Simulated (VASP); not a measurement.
Here is a VASP 6.6.1 calculation.

INCAR

```
PREC = Accurate ; ENCUT = 520
EDIFF = 1E-6 ; ISMEAR = -1
SIGMA = 0.15 ; LREAL = False
LASPH = True ; NELM = 80
ALGO = Fast ; ISIF = 2
LWAVE = False ; LCHARG = False
GGA = CA ; NBANDS = 24
```

KPOINTS

```
Automatic mesh
0
Gamma
  12 12 12
```

POSCAR

```
LiGa
1.0
    0.0000000000      3.0275137251      3.0275137251
    3.0275137251      0.0000000000      3.0275137251
    3.0275137251      3.0275137251      0.0000000000
Li Ga
2 2
Direct
    0.0000000000      0.0000000000      0.0000000000
    0.2500000000      0.2500000000      0.2500000000
    0.5000000000      0.5000000000      0.5000000000
    0.7500000000      0.7500000000      0.7500000000
```

Potentials or basis: VASP PAW LDA potentials, release 64 (Li_sv, Ga_d).

Run with:

```bash
$ cat potpaw_LDA.64/Li_sv/POTCAR potpaw_LDA.64/Ga_d/POTCAR > POTCAR
$ mpirun -np 1 vasp_std > vasp.out
```

Question: Predict the band gap on the k mesh.

Answer: Zero (bands 16 and 17 overlap by 0.39 eV).

Run time: the LDA single point behind this (4 atoms in its input) needed 92 s on one MPI rank of Intel Xeon Platinum 8259CL (Skylake/Cascade Lake). The host was shared, so the time is rough.
